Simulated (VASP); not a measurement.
Wanted: the native input for a VASP 6.6.1 run.

| Property | Result |
| --- | --- |
| Task | single point |
| Functional | PBEsol |
| Dispersion | D3(BJ) |
| Potentials or basis | VASP PAW PBE potentials, release 64 (C) |
| Cutoff | 520 eV |
| k mesh | 21 × 21 × 8 |
| Occupations | gaussian, width 0.15 eV |
| Spin | no spin polarisation |
| Dipole correction | no |
| Further INCAR settings | ALGO = Normal; EDIFF = 1e-07; NBANDS = 16 |

The structure of C lies in POSCAR:

```
C
1.0
    2.3014816756      0.0000000000      0.0000000000
   -1.1507408378      1.9931415974      0.0000000000
    0.0000000000      0.0000000000      6.7849981279
C
4
Direct
    0.0000000000      0.0000000000      0.0025000000
    0.0000000000      0.0000000000      0.5025000000
    0.3333333333      0.6666666667      0.0025000000
    0.6666666667      0.3333333333      0.5025000000
```

One way to write it, as run:

INCAR

```
ALGO     = Normal         # electronic algorithm
EDIFF    = 1E-7           # SCF threshold, eV
ENCUT    = 520            # plane-wave cutoff, eV
GGA      = PS             # functional
ISIF     = 2              # what is computed and relaxed
ISMEAR   = 0              # smearing method
IVDW     = 12             # dispersion correction
LASPH    = True           # aspherical terms in the spheres
LCHARG   = True           # write CHGCAR
LELF     = True           # ELF
LREAL    = False          # projectors in reciprocal space
LVHAR    = True         
LWAVE    = False          # write WAVECAR
NBANDS   = 16             # bands
NELM     = 100            # most SCF steps
PREC     = Accurate       # precision mode
SIGMA    = 0.15           # smearing width, eV
```

KPOINTS

```
k-points
0
Gamma
  21 21 8
```

Potentials or basis: VASP PAW PBE potentials, release 64 (C).

The run is started by

```bash
$ cat potpaw_PBE.64/C/POTCAR > POTCAR
$ mpirun -np 1 vasp_std > vasp.out
```

It gave:

* Pressure: 73.6 GPa
* Band gap on the k mesh: zero (bands 8 and 9 overlap by 0.02 eV)
* Dispersion energy per atom: -0.099 eV

Caveat: the stress differs along the axes, from -1 to 111 GPa; the PAW data sets were made with another functional, which shifts forces and pressure a little.

It took 100 s on 1 thread of AMD EPYC 7R13 Processor (Zen 3), on a shared host, peak memory 0.18 GiB.
